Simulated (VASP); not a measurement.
# ScAl3 (Pm-3m) in VASP: a series of runs

Runs on ScAl3. Level: PBEsol. Tasks: vibrations by perturbation theory.

Program: VASP 6.6.1. These are calculated values, not measurements. Logs are shortened: lines on timing, memory, paths and dates and some standing lists are left out, and cuts for length are marked.

## 1. The cell of the first run

Symmetry: Pm-3m, No. 221, cubic system. The conventional cell has a = 3.941 Å, b = 3.941 Å, c = 3.941 Å, α = 90.00°, β = 90.00°, γ = 90.00°. Sc (site symmetry m-3m) has 12 Al at 2.79 Å within 3.7 Å. Within 3.7 Å of Al (site symmetry 4/mmm) lie 4 Sc at 2.79 Å and 8 Al at 2.79 Å.

## 2. Vibrations by perturbation theory, PBEsol

INCAR

```
SYSTEM = ScAl3
  PREC = Accurate
  ENCUT = 520
  EDIFF = 1E-8
  ISMEAR = -1
  SIGMA = 0.15
  LREAL = .False.
  LASPH = .True.
  NELM = 100
  ALGO = Normal
  ISIF = 2
  LWAVE = .False.
  LCHARG = .False.
  GGA = PS
  IBRION = 8
  NSW = 1
```

KPOINTS

```
regular mesh
0
Gamma
  10 10 10
  0 0 0
```

POSCAR

```
ScAl3
1.0
    3.9414167322      0.0000000000      0.0000000000
    0.0000000000      3.9414167322      0.0000000000
    0.0000000000      0.0000000000      3.9414167322
Sc Al
1 3
Direct
    0.0000000000      0.0000000000      0.0000000000
    0.5000000000      0.0000000000      0.5000000000
    0.0000000000      0.5000000000      0.5000000000
    0.5000000000      0.5000000000      0.0000000000
```

Potentials or basis: VASP PAW PBE potentials, release 64 (Sc_sv, Al).

On the command line:

```bash
$ cat potpaw_PBE.64/Sc_sv/POTCAR potpaw_PBE.64/Al/POTCAR > POTCAR
$ mpirun -np 1 vasp_std > vasp.out
```

OUTCAR:

```text
SYSTEM = ScAl3
   PREC = Accurate
   ENCUT = 520
   EDIFF = 1E-8
   ISMEAR = -1
   LREAL = .False.
   LASPH = .True.
   NELM = 100
   ISIF = 2
   GGA = PS
   IBRION = 8
   NSW = 1

 ion  position               nearest neighbor table
   1  0.000  0.000  0.000-   2 2.79   3 2.79   4 2.79   2 2.79   3 2.79   3 2.79   4 2.79   3 2.79
                             2 2.79   4 2.79   2 2.79   4 2.79
   2  0.500  0.000  0.500-   1 2.79   3 2.79   4 2.79   1 2.79   4 2.79   3 2.79   4 2.79   4 2.79
                             1 2.79   3 2.79   1 2.79   3 2.79
   3  0.000  0.500  0.500-   1 2.79   2 2.79   4 2.79   1 2.79   4 2.79   1 2.79   2 2.79   1 2.79
                             2 2.79   4 2.79   4 2.79   2 2.79
   4  0.500  0.500  0.000-   1 2.79   2 2.79   3 2.79   2 2.79   3 2.79   1 2.79   2 2.79   2 2.79
                             1 2.79   3 2.79   3 2.79   1 2.79

  LATTYP: Found a simple cubic cell.
 ALAT       =     3.9414167322

  Lattice vectors:

 A1 = (   3.9414167322,   0.0000000000,   0.0000000000)
 A2 = (   0.0000000000,   3.9414167322,   0.0000000000)
 A3 = (   0.0000000000,   0.0000000000,   3.9414167322)

Analysis of symmetry for initial positions (statically):
=====================================================================
 Subroutine PRICEL returns:
 Original cell was already a primitive cell.

 Routine SETGRP: Setting up the symmetry group for a
 simple cubic supercell.

 Subroutine GETGRP returns: Found 48 space group operations
 (whereof 48 operations were pure point group operations)
 out of a pool of 48 trial point group operations.

The static configuration has the point symmetry O_h .

Analysis of symmetry for dynamics (positions and initial velocities):
=====================================================================
 Subroutine PRICEL returns:
 Original cell was already a primitive cell.

 Routine SETGRP: Setting up the symmetry group for a
 simple cubic supercell.

 Subroutine GETGRP returns: Found 48 space group operations
 (whereof 48 operations were pure point group operations)
 out of a pool of 48 trial point group operations.

The dynamic configuration has the point symmetry O_h .

 Subroutine INISYM returns: Found 48 space group operations
 (whereof 48 operations are pure point group operations),
 and found     1 'primitive' translations

----------------------------------------------------------------------------------------

                                     Primitive cell

  volume of cell :      61.2290

  direct lattice vectors                    reciprocal lattice vectors
     3.941416732  0.000000000  0.000000000     0.253715876  0.000000000  0.000000000
     0.000000000  3.941416732  0.000000000     0.000000000  0.253715876  0.000000000
     0.000000000  0.000000000  3.941416732     0.000000000  0.000000000  0.253715876

  length of vectors
     3.941416732  3.941416732  3.941416732     0.253715876  0.253715876  0.253715876

  position of ions in fractional coordinates (direct lattice)
     0.000000000  0.000000000  0.000000000
     0.500000000  0.000000000  0.500000000
     0.000000000  0.500000000  0.500000000
     0.500000000  0.500000000  0.000000000

  ion indices of the primitive-cell ions
   primitive index   ion index
                 1           1
                 2           2
[... 524 lines left out ...]
      1     -40.1489      2.00000
      2     -19.0317      2.00000
      3     -18.9987      2.00000
      4     -18.9980      2.00000
      5      -1.3023      2.00000
      6       2.4484      2.00000
      7       5.1486      2.00000
      8       5.7266      2.00000
      9       6.8657      1.99976
     10       8.4507      0.35765
     11       8.8693      0.02639
     12       9.4327      0.00062
     13      10.3418      0.00000
     14      11.4294      0.00000

 [... further k-points ...]
[... 5 lines left out ...]
  --------------------------------------------------------------------------------------
  -------------------------------------------------------------------------------------
  Total        4.2793243      4.2793243      4.2793243      0.0000000      0.0000000     -0.0000000
  in kB      111.9769714    111.9769714    111.9769714      0.0000000      0.0000000     -0.0000000
  external PRESSURE =     111.9769714 kB  Pullay stress =       0.0000000 kB

 VOLUME and BASIS-vectors are now :
 -----------------------------------------------------------------------------
  energy-cutoff  :      520.00
  volume of cell :       61.23
      direct lattice vectors                 reciprocal lattice vectors
     3.941416732  0.000000000  0.000000000     0.253715876  0.000000000  0.000000000
     0.000000000  3.941416732  0.000000000     0.000000000  0.253715876  0.000000000
     0.000000000  0.000000000  3.941416732     0.000000000  0.000000000  0.253715876

 POSITION                                       TOTAL-FORCE (eV/Angst)
 -----------------------------------------------------------------------------------
      0.00000      0.00000      0.00000         0.000000      0.000000      0.000000
      1.97071      0.00000      1.97071         0.000000      0.000000      0.000000
      0.00000      1.97071      1.97071         0.000000      0.000000      0.000000
      1.97071      1.97071      0.00000         0.000000      0.000000      0.000000
 -----------------------------------------------------------------------------------
    total drift:                               -0.000000     -0.000000      0.000000

  FREE ENERGIE OF THE ION-ELECTRON SYSTEM (eV)
  ---------------------------------------------------
  free  energy   TOTEN  =       -20.6034083535 eV

  energy  without entropy=      -20.5147460579  energy(sigma->0) =      -20.55907721

[... ionic steps 2 to 3 ...]

--------------------------------------- Ionic step        4  -------------------------------------------

------------------------ aborting loop because EDIFF is reached ----------------------------------------

[... ionic steps 5 to 6 ...]

--------------------------------------- Ionic step        7  -------------------------------------------

------------------------ aborting loop because EDIFF is reached ----------------------------------------

--------------------------------------- Ionic step        8  -------------------------------------------

 Free energy of the ion-electron system (eV)
  ---------------------------------------------------
  ---------------------------------------------------
  free energy    TOTEN  =        -0.00758634 eV

  energy without entropy =       -0.00758634

------------------------ aborting loop because EDIFF is reached ----------------------------------------

 INTERNAL STRAIN TENSOR  FOR ION    2  DIRECTION 2   (eV/Angst):
 -----------------------------------------------------------------------------
    -0.00744 -0.00000  0.00000
     0.00000  0.00603  0.00000
     0.00000 -0.00000 -0.00744

 INTERNAL STRAIN TENSOR FOR ION    4 for displacements in x,y,z  (eV/Angst):
          X           Y           Z          XY          YZ          ZX
  --------------------------------------------------------------------------------
  x     0.00000     0.00000     0.00000     0.00000     0.00000     0.00000
  y     0.00000     0.00000     0.00000     0.00000     0.00000     0.00000
  z     0.00000     0.00000     0.00000     0.00000     0.00000     0.00000

 SECOND DERIVATIVES (NOT SYMMETRIZED)
 ------------------------------------
               1X          1Y          1Z          2X          2Y          2Z          3X          3Y          3Z          4X          4Y          4Z
  1X   -12.838737   -0.000000    0.000000    5.827296    0.000000   -0.000000    1.184146   -0.000000    0.000000    5.827296   -0.000000    0.000000
  1Y    -0.000000  -12.838737   -0.000000   -0.000000    1.184146    0.000000    0.000000    5.827296   -0.000000   -0.000000    5.827296    0.000000
  1Z    -0.000000   -0.000000  -12.838737    0.000000    0.000000    5.827296    0.000000    0.000000    5.827296    0.000000    0.000000    1.184146
  2X     5.826052    0.000000    0.000000   -8.792899    0.000000    0.000000    2.836526    0.000000    0.000000    0.130321    0.000000    0.000000
  2Y     0.000000    1.182982    0.000000    0.000000   -6.856363    0.000000    0.000000    2.836690   -0.000000    0.000000    2.836690    0.000000
  2Z     0.000000    0.000000    5.826052    0.000000    0.000000   -8.792899    0.000000    0.000000    0.130321    0.000000    0.000000    2.836526
  3X     1.182982    0.000000    0.000000    2.836690    0.000000   -0.000000   -6.856363    0.000000    0.000000    2.836690   -0.000000    0.000000
  3Y     0.000000    5.826052    0.000000    0.000000    2.836526    0.000000    0.000000   -8.792899    0.000000    0.000000    0.130321    0.000000
  3Z     0.000000    0.000000    5.826052    0.000000    0.000000    0.130321    0.000000    0.000000   -8.792899    0.000000    0.000000    2.836526
  4X     5.826052    0.000000    0.000000    0.130321    0.000000    0.000000    2.836526    0.000000    0.000000   -8.792899    0.000000    0.000000
  4Y     0.000000    5.826052    0.000000    0.000000    2.836526    0.000000    0.000000    0.130321    0.000000    0.000000   -8.792899    0.000000
  4Z     0.000000    0.000000    1.182982   -0.000000    0.000000    2.836690    0.000000   -0.000000    2.836690    0.000000    0.000000   -6.856363

 Eigenvectors and eigenvalues of the dynamical matrix
 ----------------------------------------------------

   1 f  =   11.770051 THz    73.953409 2PiTHz  392.606626 cm-1    48.676996 meV
             X         Y         Z           dx          dy          dz
      0.000000  0.000000  0.000000     0.361363   -0.037232    0.471133
      1.970708  0.000000  1.970708    -0.321726   -0.018243   -0.419454
      0.000000  1.970708  1.970708     0.177056    0.033148   -0.419454
      1.970708  1.970708  0.000000    -0.321726    0.033148    0.230839
[... 71 lines left out ...]
  12 f/i=    0.000722 THz     0.004538 2PiTHz    0.024092 cm-1     0.002987 meV
             X         Y         Z           dx          dy          dz
      0.000000  0.000000  0.000000     0.085285    0.589031   -0.052720
      1.970708  0.000000  1.970708     0.066080    0.456404   -0.040848
      0.000000  1.970708  1.970708     0.066082    0.456387   -0.040848
      1.970708  1.970708  0.000000     0.066080    0.456387   -0.040850

--------------------------------------------------------------------------------------------------------

 ELASTIC MODULI CONTR FROM IONIC RELAXATION (kBar)
 Direction    XX          YY          ZZ          XY          YZ          ZX
 --------------------------------------------------------------------------------
 XX           0.0000      0.0000      0.0000      0.0000      0.0000      0.0000
 YY           0.0000      0.0000      0.0000      0.0000      0.0000      0.0000
 ZZ           0.0000      0.0000      0.0000      0.0000      0.0000      0.0000
 XY           0.0000      0.0000      0.0000      0.0000      0.0000      0.0000
 YZ           0.0000      0.0000      0.0000      0.0000      0.0000      0.0000
 ZX           0.0000      0.0000      0.0000      0.0000      0.0000      0.0000
 --------------------------------------------------------------------------------
```

Run time: 9.4 min. Hardware: 1 thread of AMD EPYC 7R43 (Zen 3), shared host; peak memory 0.47 GiB.

Results:

- Highest phonon frequency at Γ: 393 cm⁻¹

Phonon frequencies in cm⁻¹ (negative: imaginary):
```csv
q point,frequencies
"(0.000, 0.000, 0.000)",0 0 0 283 283 283 300 300 300 393 393 393
```

Caveat: the cell stands under pressure or tension, which shifts response properties; the PAW data sets were made with another functional, which shifts forces and pressure a little.

[end of part 1 of 2]
